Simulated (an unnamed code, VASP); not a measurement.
## BaTiAu in VASP and in the unnamed code

File INCAR:

```
PREC     = Accurate       # precision mode
ENCUT    = 520            # plane-wave cutoff, eV
EDIFF    = 1E-6           # SCF threshold, eV
ISMEAR   = -1             # smearing method
SIGMA    = 0.0344         # smearing width, eV
LREAL    = False          # projectors in reciprocal space
LASPH    = True           # aspherical terms in the spheres
NELM     = 60             # most SCF steps
ALGO     = Normal         # electronic algorithm
ISIF     = 2              # what is computed and relaxed
LWAVE    = False          # write WAVECAR
LCHARG   = False          # write CHGCAR
GGA      = PE             # functional
NBANDS   = 60             # bands
```

KPOINTS

```
regular mesh
0
Gamma
  5 5 8
```

POSCAR

```
BaTiAu
1.0
    7.6113570000      0.0000000000      0.0000000000
   -3.8056780000      6.5916300000      0.0000000000
    0.0000000000      0.0000000000      4.2504210000
Au Ba Ti
3 3 3
Direct
    0.0000000000      0.0000000000      0.5000000000
    0.3333000000      0.6667000000      0.0000000000
    0.6667000000      0.3333000000      0.0000000000
    0.2450000000      0.0000000000      0.0000000000
    0.7550000000      0.7550000000      0.0000000000
    0.0000000000      0.2450000000      0.0000000000
    0.5850000000      0.0000000000      0.5000000000
    0.4150000000      0.4150000000      0.5000000000
    0.0000000000      0.5850000000      0.5000000000
```

Input for the unnamed code:

```yaml
crystal:
  lattice:
    - [7.611357, 0.0, 0.0]
    - [-3.805678, 6.59163, 0.0]
    - [0.0, 0.0, 4.250421]
  atoms:
    - { symbol: Au, position: [0.0, 0.0, 0.5] }
    - { symbol: Ba, position: [0.245, 0.0, 0.0] }
    - { symbol: Ba, position: [0.755, 0.755, 0.0] }
    - { symbol: Ba, position: [0.0, 0.245, 0.0] }
    - { symbol: Au, position: [0.3333, 0.6667, 0.0] }
    - { symbol: Au, position: [0.6667, 0.3333, 0.0] }
    - { symbol: Ti, position: [0.585, 0.0, 0.5] }
    - { symbol: Ti, position: [0.415, 0.415, 0.5] }
    - { symbol: Ti, position: [0.0, 0.585, 0.5] }
  symmetry: { tolerance: 0.0003 }
kpoints:
  mp_grid: { grid: [5, 5, 8], shift: [0, 0, 0] }
  band_path:
    path:
      - [0.0, 0.0, 0.0]
      - [0.5, 9.0e-08, 0.0]
      - [0.33333333, 0.33333342, 0.0]
      - [0.0, 0.0, 0.0]
      - [0.0, 0.0, 0.5]
      - [0.5, 9.0e-08, 0.5]
      - [0.33333333, 0.33333342, 0.5]
      - [0.0, 0.0, 0.5]
      - [0.5, 9.0e-08, 0.5]
      - [0.5, 9.0e-08, 0.0]
      - [0.33333333, 0.33333342, 0.5]
    npoints: 6
magnetization:
  spin_polarized: false
scf:
  occupations: { method: fermi_dirac, width: 0.0344 }
  lower_state_search: "off"
  max_iter: 200
hamiltonian:
  pseudopotentials: { kind: paw }
  xc: pbe
basis:
  ecutwfc: 420
  fft_grid_basis: typed
output:
  forces: true
  stress: true
  eigenvalues: true
  bader: true
  populations: true
  elf: true
  write_potential: true
  volumetric_format: npy
  dos:
    e_range: [-12, 8]
    de: 0.05
    projected: { site_lists: { Au: [Au], Ba: [Ba], Ti: [Ti] } }
checkpoint:
  read: saved_state
```

Alike in both runs: task single point; functional PBE; k mesh 5 × 5 × 8; occupations fermi-dirac, width 0.0344 eV; no spin polarisation.

```csv
,VASP,unnamed code
version,VASP 6.6.1,unnamed code
potentials or method,"VASP PAW PBE potentials, release 64 (Au, Ba_sv, Ti_sv)",PAW plane waves
plane-wave cutoff (eV),520,420
valence electrons in the cell,99,123
```

|  | VASP | unnamed code | unnamed code less VASP |
| --- | --- | --- | --- |
| pressure (GPa) | 12.5 | 10.7 | -1.78 |
| rms of the force components (eV/Å) | 0.891 | 0.796 | -0.0947 |

VASP's potentials hold 99 valence electrons a cell and the unnamed code's 123, so a difference there can come from the potentials and not from the codes. The unnamed code's warnings: structure snapped to symmetry.

Spin-orbit coupling is off throughout.
